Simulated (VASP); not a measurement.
# Fe (P6_3/mmc) in VASP: notebook

The runs below take Fe through single point, with LDA.

All numbers are computed with VASP 6.6.1; they aren't measurements. Logs are shortened: lines on timing, memory, paths and dates and some standing lists are left out, and cuts for length are marked.

## (1) The cell of the first run

It takes space group P6_3/mmc (No. 194, hexagonal). The conventional cell has a = 2.397 Å, b = 2.397 Å, c = 7.715 Å, α = 90.00°, β = 90.00°, γ = 120.00°. Within 3.1 Å of Fe (site symmetry -3m) lie 12 Fe at 2.37 to 2.40 Å. Fe (site symmetry -6m2) has 12 Fe at 2.37 to 2.40 Å within 3.1 Å.

This isn't the form of Fe at room conditions, which is bcc.

## (2) Single point, LDA

INCAR reads:

```
  PREC = Accurate
  ENCUT = 520
  EDIFF = 1E-6
  ISMEAR = -1
  SIGMA = 0.1
  LREAL = False
  LASPH = True
  NELM = 100
  ALGO = Normal
  ISIF = 2
  LWAVE = False
  LCHARG = False
  GGA = CA
  NBANDS = 24
```

KPOINTS reads:

```
regular mesh
0
Gamma
  14 14 4
```

POSCAR reads:

```
Fe
1.0
    2.3972081792      0.0000000000      0.0000000000
   -1.1986040896      2.0760431813      0.0000000000
    0.0000000000      0.0000000000      7.7151118029
Fe
4
Direct
    1.0000000000      0.0000000000      0.0000000000
    1.0000000000      0.0000000000      0.5000000000
    0.3333333333      0.6666666667      0.2500000000
    0.6666666667      0.3333333333      0.7500000000
```

Potentials or basis: VASP PAW LDA potentials, release 64 (Fe).

Launch:

```console
$ cat potpaw_LDA.64/Fe/POTCAR > POTCAR
$ mpirun -np 1 vasp_std > vasp.out
```

OUTCAR:

```text
PREC = Accurate
   ENCUT = 520
   EDIFF = 1E-6
   ISMEAR = -1
   LREAL = False
   LASPH = True
   NELM = 100
   ISIF = 2
   GGA = CA

 ion  position               nearest neighbor table
   1  0.000  0.000  0.000-   3 2.37   4 2.37   3 2.37   4 2.37   4 2.37   3 2.37
   2  0.000  0.000  0.500-   3 2.37   4 2.37   3 2.37   4 2.37   4 2.37   3 2.37
   3  0.333  0.667  0.250-   1 2.37   2 2.37   1 2.37   2 2.37   1 2.37   2 2.37
   4  0.667  0.333  0.750-   1 2.37   2 2.37   1 2.37   2 2.37   1 2.37   2 2.37

  LATTYP: Found a hexagonal cell.
 ALAT       =     2.3972081792
 C/A-ratio  =     3.2183737190

  Lattice vectors:

 A1 = (   2.3972081792,   0.0000000000,   0.0000000000)
 A2 = (  -1.1986040896,   2.0760431813,   0.0000000000)
 A3 = (   0.0000000000,   0.0000000000,   7.7151118029)

Analysis of symmetry for initial positions (statically):
=====================================================================
 Subroutine PRICEL returns:
 Original cell was already a primitive cell.

 Routine SETGRP: Setting up the symmetry group for a
 hexagonal supercell.

 Subroutine GETGRP returns: Found 24 space group operations
 (whereof 12 operations were pure point group operations)
 out of a pool of 24 trial point group operations.

The static configuration has the point symmetry D_3d.
 The point group associated with its full space group is D_6h.

Analysis of symmetry for dynamics (positions and initial velocities):
=====================================================================
 Subroutine PRICEL returns:
 Original cell was already a primitive cell.

 Routine SETGRP: Setting up the symmetry group for a
 hexagonal supercell.

 Subroutine GETGRP returns: Found 24 space group operations
 (whereof 12 operations were pure point group operations)
 out of a pool of 24 trial point group operations.

The dynamic configuration has the point symmetry D_3d.
 The point group associated with its full space group is D_6h.

 Subroutine INISYM returns: Found 24 space group operations
 (whereof 12 operations are pure point group operations),
 and found     1 'primitive' translations

----------------------------------------------------------------------------------------

                                     Primitive cell

  volume of cell :      38.3959

  direct lattice vectors                    reciprocal lattice vectors
     2.397208179  0.000000000  0.000000000     0.417151922  0.240842775  0.000000000
    -1.198604090  2.076043181  0.000000000     0.000000000  0.481685549  0.000000000
     0.000000000  0.000000000  7.715111803     0.000000000  0.000000000  0.129615750

  length of vectors
     2.397208179  2.397208179  7.715111803     0.481685549  0.481685549  0.129615750

  position of ions in fractional coordinates (direct lattice)
     0.000000000  0.000000000  0.000000000
     0.000000000  0.000000000  0.500000000
     0.333333333  0.666666667  0.250000000
     0.666666667  0.333333333  0.750000000

  ion indices of the primitive-cell ions
   primitive index   ion index
                 1           1
                 2           2
                 3           3
                 4           4

----------------------------------------------------------------------------------------

 KPOINTS: regular mesh

Automatic generation of k-mesh.
 Grid dimensions read from file:
 generate k-points for:   14   14    4

 Generating k-lattice:

  Cartesian coordinates                     Fractional coordinates (reciprocal lattice)
     0.029796566  0.017203055  0.000000000     0.071428571  0.000000000  0.000000000
     0.000000000  0.034406111  0.000000000     0.000000000  0.071428571  0.000000000
     0.000000000  0.000000000  0.032403937     0.000000000  0.000000000  0.250000000

  Length of vectors
     0.034406111  0.034406111  0.032403937

  Shift w.r.t. Gamma in fractional coordinates (k-lattice)
     0.000000000  0.000000000  0.000000000

 Subroutine IBZKPT returns following result:
 ===========================================

 Found     72 irreducible k-points:

 Following reciprocal coordinates:
            Coordinates               Weight
  0.000000  0.000000  0.000000      1.000000
  0.071429 -0.000000  0.000000      6.000000
  0.142857  0.000000  0.000000      6.000000
  0.214286 -0.000000  0.000000      6.000000
  0.285714  0.000000  0.000000      6.000000
  0.357143 -0.000000  0.000000      6.000000
[... 16 lines left out ...]
  0.285714  0.285714  0.000000      6.000000
  0.357143  0.285714  0.000000      6.000000
 [... further k-points ...]
   k-points           NKPTS =     72   k-points in BZ     NKDIM =     72   number of bands    NBANDS=     24
   number of dos      NEDOS =    301   number of ions     NIONS =      4
   total plane-waves  NPLWV =  19440
   dimension x,y,z NGX =    18 NGY =   18 NGZ =   60
   dimension x,y,z NGXF=    36 NGYF=   36 NGZF=  120
   ions per type =               4
   NGX,Y,Z   is equivalent  to a cutoff of  12.48, 12.48, 12.93 a.u.
   NGXF,Y,Z  is equivalent  to a cutoff of  24.97, 24.97, 25.86 a.u.
 SYSTEM =  unknown system
   PREC   = accura    normal or accurate (medium, high low for compatibility)
   ISTART =      0    job   : 0-new  1-cont  2-samecut
   ICHARG =      2    charge: 1-file 2-atom 10-const
   ISPIN  =      1    spin polarized calculation?
   LNONCOLLINEAR =      F non collinear calculations
   LSORBIT =      F    spin-orbit coupling
   LASPH  =      T    aspherical Exc in radial PAW
   ENCUT  =  520.0 eV  38.22 Ry    6.18 a.u.   4.46  4.46 14.34*2*pi/ulx,y,z
   NELM   =    100;   NELMIN=  2; NELMDL= -5     # of ELM steps
   EDIFF  = 0.1E-05   stopping-criterion for ELM
   LREAL  =      F    real-space projection
   EDIFFG = 0.1E-04   stopping-criterion for IOM
   NSW    =      0    number of steps for IOM
   IBRION =     -1    ionic relax: 0-MD 1-quasi-New 2-CG
   NFREE  =      0    steps in history (QN), initial steepest desc. (CG)
   ISIF   =      2    stress and relaxation
   ISYM   =      2    0-nonsym 1-usesym 2-fastsym
   POTIM  = 0.5000    time-step for ionic-motion
   TEBEG  =    0.0;   TEEND  =   0.0 temperature during run
   PSTRESS=    0.0 pullay stress
   NELECT =      32.0000    total number of electrons
   NUPDOWN=      -1.0000    fix difference up-down
   EMIN   =  10.00;   EMAX   =-10.00  energy-range for DOS
   EFERMI =   0.00;   METHOD = LEGACY
   ISMEAR =    -1;   SIGMA  =   0.10  broadening in eV -4-tet -1-fermi 0-gaus
   EFERMI_NEDOS =   21; number of points for ismear=-14 and -15
   IALGO  =     38    algorithm
   IMIX   =      4    mixing-type and parameters
     AMIX     =   0.40;   BMIX     =  1.00
     AMIX_MAG =   1.60;   BMIX_MAG =  1.00
  volume/ion in A,a.u.               =       9.60        64.78
  Fermi-wavevector in a.u.,A,eV,Ry     =   1.540624  2.911358 32.293738  2.373523
  Thomas-Fermi vector in A             =   2.646685
   LORBIT       =      0    0 simple, 1 ext, 2 COOP (PROOUT), +10 PAW based schemes
   GGA     = CA    functional components
   LHFCALC =     F    Hartree Fock is set to
   AEXX    =    0.0000 exact exchange contribution
   IVDW    =     0    specifies the selected vdW correction
   LEPSILON=     F    determine dielectric tensor
   LRPA    =     F    only Hartree local field effects (RPA)
 non-spin polarized calculation
  energy-cutoff  :      520.00
  volume of cell :       38.40
 maximum number of plane-waves:      1067
 NGX is ok and might be reduce to    18
   NGX =  9   NGY =  9   NGZ = 29

 number of electron      31.9999986 magnetization

 Free energy of the ion-electron system (eV)
  ---------------------------------------------------
  ext. energy  EPLUGINS =         0.00000000
  ---------------------------------------------------
  free energy    TOTEN  =       -37.50227660 eV

  energy without entropy =      -37.29551717  energy(sigma->0) =      -37.39889689

 E-fermi :   7.4560     XC(G=0): -14.4237

 val. band max:        7.4536847973   @ k =   0.5000  -0.0000   0.2500
 cond. band min:       7.4675704163   @ k =   0.2857   0.1429   0.2500
 fundamental gap:      0.0138856190
 Fermi energy:         7.4559834819

 k-point     1 :       0.0000    0.0000    0.0000
  band No.  band energies     occupation
      1      -1.7351      2.00000
      2       0.7243      2.00000
      3       0.7326      2.00000
      4       2.1796      2.00000
      5       5.1381      2.00000
      6       5.1412      2.00000
[... 16 lines left out ...]
     23       8.4433      0.00010
     24       8.4433      0.00010

 k-point     2 :       0.0714   -0.0000    0.0000
  band No.  band energies     occupation
      1      -1.5334      2.00000
      2       0.8951      2.00000
      3       0.9022      2.00000
      4       2.3212      2.00000
      5       4.9469      2.00000
      6       5.0439      2.00000
[... 16 lines left out ...]
     23       8.4590      0.00009
     24       9.5699      0.00000

 k-point     3 :       0.1429    0.0000    0.0000
  band No.  band energies     occupation
      1      -0.9487      2.00000
      2       1.3617      2.00000
      3       1.3647      2.00000
      4       2.6983      2.00000
      5       4.5926      2.00000
      6       4.8122      2.00000
[... 16 lines left out ...]
     23       8.5018      0.00006
     24      11.0993      0.00000

 k-point     4 :       0.2143   -0.0000    0.0000
  band No.  band energies     occupation
      1      -0.0498      2.00000
      2       1.9431      2.00000
      3       1.9485      2.00000
      4       3.1333      2.00000
      5       4.3013      2.00000
      6       4.4730      2.00000
[... 16 lines left out ...]
     23       8.5574      0.00003
     24      12.7603      0.00000

 k-point     5 :       0.2857    0.0000    0.0000
  band No.  band energies     occupation
      1       1.0118      2.00000
      2       2.3101      2.00000
      3       2.3148      2.00000
      4       3.2728      2.00000
      5       4.0755      2.00000
      6       4.1853      2.00000
[... 16 lines left out ...]
     23       8.8654      0.00000
     24      14.5095      0.00000

 k-point     6 :       0.3571   -0.0000    0.0000
  band No.  band energies     occupation
      1       1.9037      2.00000
      2       2.2883      2.00000
      3       2.4200      2.00000
      4       3.1285      2.00000
      5       3.8068      2.00000
      6       3.9303      2.00000
[... 16 lines left out ...]
     23       9.3328      0.00000
     24      16.0987      0.00000
[... 379 lines left out ...]
 k-point    21 :       0.2857    0.2143    0.0000
  band No.  band energies     occupation
      1       2.9261      2.00000
      2       2.9510      2.00000
      3       3.3279      2.00000
      4       3.4571      2.00000
      5       3.5228      2.00000
      6       3.9154      2.00000
[... 16 lines left out ...]
     23      11.7350      0.00000
     24      16.4087      0.00000

 k-point    22 :       0.3571    0.2143    0.0000
  band No.  band energies     occupation
      1       2.8236      2.00000
      2       2.9795      2.00000
      3       3.3560      2.00000
      4       3.7059      2.00000
      5       3.8219      2.00000
      6       3.9201      2.00000
[... 16 lines left out ...]
     23      13.0449      0.00000
     24      14.3966      0.00000

 k-point    23 :       0.2857    0.2857    0.0000
  band No.  band energies     occupation
      1       3.2834      2.00000
      2       3.3065      2.00000
      3       3.3478      2.00000
      4       3.6233      2.00000
      5       3.7399      2.00000
      6       3.8907      2.00000
[... 16 lines left out ...]
     23      13.5082      0.00000
     24      16.0075      0.00000

 k-point    24 :       0.3571    0.2857    0.0000
  band No.  band energies     occupation
      1       3.2434      2.00000
      2       3.4893      2.00000
      3       3.5960      2.00000
      4       3.6943      2.00000
      5       3.8895      2.00000
      6       3.9842      2.00000
[... 16 lines left out ...]
     23      14.7628      0.00000
     24      14.8274      0.00000

 [... further k-points ...]

------------------------ aborting loop because EDIFF is reached ----------------------------------------

  FORCE on cell =-STRESS in cart. coord.  units (eV):
  Direction    XX          YY          ZZ          XY          YZ          ZX
  --------------------------------------------------------------------------------------
  -------------------------------------------------------------------------------------
  Total       -0.0523927     -0.0523927     -0.0769852     -0.0000000      0.0000000      0.0000000
  in kB       -2.1862371     -2.1862371     -3.2124305     -0.0000000      0.0000000      0.0000000
  external PRESSURE =      -2.5283016 kB  Pullay stress =       0.0000000 kB

 VOLUME and BASIS-vectors are now :
 -----------------------------------------------------------------------------
  energy-cutoff  :      520.00
  volume of cell :       38.40
      direct lattice vectors                 reciprocal lattice vectors
     2.397208179  0.000000000  0.000000000     0.417151922  0.240842775  0.000000000
    -1.198604090  2.076043181  0.000000000     0.000000000  0.481685549  0.000000000
     0.000000000  0.000000000  7.715111803     0.000000000  0.000000000  0.129615750

 POSITION                                       TOTAL-FORCE (eV/Angst)
 -----------------------------------------------------------------------------------
      0.00000      0.00000      0.00000        -0.000000      0.000000     -0.000000
      0.00000      0.00000      3.85756        -0.000000      0.000000     -0.000000
     -0.00000      1.38403      1.92878        -0.000000      0.000000     -0.000000
      1.19860      0.69201      5.78633         0.000000     -0.000000      0.000000
 -----------------------------------------------------------------------------------
    total drift:                                0.000000     -0.000000      0.000000

  FREE ENERGIE OF THE ION-ELECTRON SYSTEM (eV)
  ---------------------------------------------------
  free  energy   TOTEN  =       -37.5022766042 eV

  energy  without entropy=      -37.2955171659  energy(sigma->0) =      -37.39889689
```

It took 71 s on 1 thread of Intel Xeon 8259CL, shared host; peak memory 0.17 GiB.

What came out:

```
Free energy            : -37.5023 eV
Pressure               : -0.3 GPa
Band gap on the k mesh : zero (bands 16 and 17 overlap by 1.85 eV)
```

Stress tensor (GPa, compression positive):
```
-0.22  0.00  0.00
 0.00 -0.22  0.00
 0.00  0.00 -0.32
```

Caveat: the run has no spin polarisation.

## (3) Single point, LDA (8.45 Å³/atom)

This run uses another cell than the first one, of 8.45 Å³/atom.

INCAR reads:

```
  ALGO = Normal
  EDIFF = 1E-6
  ENCUT = 520
  ISIF = 2
  ISMEAR = -1
  LASPH = T
  LCHARG = F
  LREAL = F
  LWAVE = F
  NBANDS = 24
  NELM = 60
  PREC = Accurate
  SIGMA = 0.1
```

KPOINTS reads:

```
k-points
0
Gamma
  17 17 5
```

POSCAR reads:

```
Fe
1.0
    2.2972061742      0.0000000000      0.0000000000
   -1.1486030871      1.9894389046      0.0000000000
    0.0000000000      0.0000000000      7.3932679784
Fe
4
Direct
    1.0000000000      0.0000000000      0.0000000000
    1.0000000000      0.0000000000      0.5000000000
    0.3333333333      0.6666666667      0.2500000000
    0.6666666667      0.3333333333      0.7500000000
```

Potentials or basis: VASP PAW LDA potentials, release 64 (Fe).

Launch:

```console
$ cat potpaw_LDA.64/Fe/POTCAR > POTCAR
$ mpirun -np 1 vasp_std > vasp.out
```

Wall time 82 s (1 thread of Intel Xeon 8259CL, shared host); peak memory 0.18 GiB.

The run converged. Its results:

| Quantity | Value |
| --- | --- |
| Free energy | -36.7610 eV |
| Pressure | 58.4 GPa |
| Band gap on the k mesh | zero (bands 16 and 17 overlap by 2.29 eV) |

Stress tensor (GPa, compression positive):
```
58.19  0.00  0.00
 0.00 58.19  0.00
 0.00  0.00 58.93
```

Levels at points of the mesh, in eV from the Fermi level:
```tsv
k point	band 13	band 14	band 15	band 16	band 17	band 18	band 19	band 20
(0.00, 0.00, 0.00)	-1.86	-1.76	-1.76	-0.62	-0.62	-0.03	-0.03	0.47
```

Caveat: the cell stands under pressure; the run has no spin polarisation. Spin polarisation is off, so any magnetic state and its effect on volume and gap are missing.

## (4) Single point, LDA (8.83 Å³/atom)

This run uses another cell than the first one, of 8.83 Å³/atom.

INCAR reads:

```
PREC = Accurate
ENCUT = 520
EDIFF = 1E-7
ISMEAR = -1
SIGMA = 0.1
LREAL = False
LASPH = True
NELM = 60
ALGO = Normal
ISIF = 2
LWAVE = False
LCHARG = True
GGA = CA
LELF = True
LVHAR = True
NBANDS = 24
```

KPOINTS reads:

```
regular mesh
0
Gamma
  17 17 5
```

POSCAR reads:

```
Fe
1.0
    2.3314978892      0.0000000000      0.0000000000
   -1.1657489446      2.0191364009      0.0000000000
    0.0000000000      0.0000000000      7.5036315326
Fe
4
Direct
    1.0000000000      0.0000000000      0.0000000000
    1.0000000000      0.0000000000      0.5000000000
    0.3333333333      0.6666666667      0.2500000000
    0.6666666667      0.3333333333      0.7500000000
```

Launch:

```console
$ cat potpaw_LDA.64/Fe/POTCAR > POTCAR
$ mpirun -np 1 vasp_std > vasp.out
```

Run time: 100 s. Hardware: 1 thread of Intel Xeon 8259CL, shared host; peak memory 0.18 GiB.

Results (log left out):

| Item | Value |
| --- | --- |
| Free energy | -37.2012 eV |
| Pressure | 34.3 GPa |
| Band gap on the k mesh | zero (bands 16 and 17 overlap by 2.14 eV) |

Stress tensor (GPa, compression positive):
```
34.17  0.00  0.00
 0.00 34.17  0.00
 0.00  0.00 34.53
```

Levels at points of the mesh, in eV from the Fermi level:
| k point | band 12 | band 13 | band 14 | band 15 | band 16 | band 17 | band 18 | band 19 | band 20 | band 21 |
| --- | --- | --- | --- | --- | --- | --- | --- | --- | --- | --- |
| (0.00, 0.00, 0.00) | -1.74 | -1.74 | -1.65 | -1.65 | -0.58 | -0.58 | -0.02 | -0.02 | 0.44 | 0.44 |

Caveat: the cell stands under pressure; the run has no spin polarisation. Spin polarisation is off, so any magnetic state and its effect on volume and gap are missing.

(Continued in part 2 of 2.)
